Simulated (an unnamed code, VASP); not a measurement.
## One calculation of MgCd3O, two programs

INCAR

```
  PREC = Accurate
  ENCUT = 600
  EDIFF = 1E-7
  ISMEAR = 0
  SIGMA = 0.1
  LREAL = False
  LASPH = True
  NELM = 120
  ALGO = Normal
  ISIF = 3
  LWAVE = False
  LCHARG = False
  GGA = PE
  IBRION = 2
  NSW = 100
  EDIFFG = -0.01
  GGA_COMPAT = False
  NELMIN = 4
```

The input KPOINTS:

```
regular mesh
0
Gamma
  10 10 8
```

File POSCAR:

```
MgCd3O
1.0
    4.3350060498      0.0000000000      0.0000000000
    0.0000000000      4.3350060498      0.0000000000
    0.0000000000      0.0000000000      5.4374307311
Mg Cd O
1 3 1
Direct
    0.0000000000      0.0000000000      0.0416798682
    0.5000000000      0.5000000000      0.0780968456
    0.0000000000      0.5000000000      0.4886265749
    0.5000000000      0.0000000000      0.4886265749
    0.5000000000      0.5000000000      0.6708701363
```

Input for the unnamed code:

```yaml
crystal:
  lattice:
    - [4.3350060498, 0.0, 0.0]
    - [0.0, 4.3350060498, 0.0]
    - [0.0, 0.0, 5.4374307311]
  atoms:
    - { symbol: Mg, position: [0.0, 0.0, 0.0416798682] }
    - { symbol: Cd, position: [0.5, 0.5, 0.0780968456] }
    - { symbol: Cd, position: [0.0, 0.5, 0.4886265749] }
    - { symbol: Cd, position: [0.5, 0.0, 0.4886265749] }
    - { symbol: O, position: [0.5, 0.5, 0.6708701363] }
basis:
  ecutwfc: 420
kpoints:
  mp_grid: { grid: [10, 10, 8] }
hamiltonian:
  xc: pbe
scf:
  occupations: { method: gaussian, width: 0.1 }
output:
  forces: true
  stress: true
  eigenvalues: true
relax:
  adjacent_minimum: "off"
  f_tol: 0.01
  max_steps: 80
  cell: { stress_tol: 0.05 }
```

Change from the starting cell: species swapped into the NdBPt3 type (P4mm, No. 99).

Alike in both runs: task relaxation of cell and atoms; functional PBE; k mesh 10 × 10 × 8; occupations gaussian, width 0.1 eV; no spin polarisation.

|  | VASP | unnamed code |
| --- | --- | --- |
| version | VASP 6.6.1 | unnamed code |
| potentials or method | VASP PAW PBE potentials, release 64 (Mg, Cd, O) | scalar-relativistic, plane waves, PAW |
| plane-wave cutoff (eV) | 600 | 420 |
| valence electrons in the cell | 44 | 76 |

```csv
,VASP,unnamed code,unnamed code less VASP
"gap on the k mesh at the Fermi level, each at its own relaxed structure (eV)",none,none,-
relaxed volume (Å³/atom),20.53,20.46,-0.069
relaxed length of the cell vector where the two differ most in proportion (Å),5.436,5.426,-0.0100
```

A gap of «none» marks a metal or a gap that the smearing closes. VASP's potentials hold 44 valence electrons a cell and the unnamed code's 76, so a difference there can come from the potentials and not from the codes.

Time and hardware:

|  | unnamed code | VASP |
| --- | --- | --- |
| wall time | 294 s | not given |
| run on | 1 thread | 1 core |
| processor | Intel Xeon at 2.5 GHz (Skylake/Cascade Lake) | AMD EPYC 9R45 (Zen 5) |
| launch command | `dft run input.yaml --threads 1 --pin off --max-ram 2560MiB --backend cpu --events-out ev --progress --plain --runs-dir out` | `mpirun -np 1 vasp_std > vasp.out` |

Each run was timed once on a host shared with other jobs, which can slow it. The unnamed code's time covers its whole relaxation, of 4 steps. The unnamed code was a development build.
